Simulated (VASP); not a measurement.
A run of VASP 6.6.1:

Contents of INCAR:

```
ALGO = Normal ; DIPOL = 0.5 0.5 0.334
EDIFF = 1E-6 ; ENCUT = 520
GGA = PE ; IDIPOL = 3
ISIF = 2 ; ISMEAR = 0
LASPH = True ; LCHARG = False
LDIPOL = True ; LREAL = False
LWAVE = False ; NBANDS = 68
NELM = 80 ; PREC = Accurate
SIGMA = 0.1
```

KPOINTS

```
k-points
0
Gamma
  7 6 1
```

Contents of POSCAR:

```
Ti9O
1.0
    4.5793473384      0.0000000000      0.0000000000
   -2.2896736692      4.8731803162      0.0000000000
    0.0000000000      0.0000000000     20.8008028743
Ti O
9 1
Direct
    0.5259511638      0.0519023277      0.1923002696
    0.8311413966      0.6622827932      0.2107665516
    0.1363316294      0.2726632588      0.2292328336
    0.3570925604      0.7141851209      0.3030979614
    0.6640848036      0.3281368293      0.3193552712
    0.9697449199      0.9393324566      0.3378269323
    0.1905287717      0.3816414157      0.4115069868
    0.5011079537      0.0025593275      0.4254608481
    0.8026484483      0.6055378328      0.4471367250
    1.0526484483      1.1055378328      0.4667324321
```

Potentials or basis: VASP PAW PBE potentials, release 64 (Ti_sv, O).

The run is started by

```sh
$ cat potpaw_PBE.64/Ti_sv/POTCAR potpaw_PBE.64/O/POTCAR > POTCAR
$ mpirun -np 1 vasp_std > vasp.out
```

Hardware: 1 thread of Intel(R) Xeon(R) 6975P-C (Granite Rapids), on a shared host.

Question: How long does it take, and how much memory?

Answer: It took 22 min on 1 thread of Intel(R) Xeon(R) 6975P-C (Granite Rapids) (shared host), peak memory 0.78 GiB. Counts: scf iterations 36, k points 22.
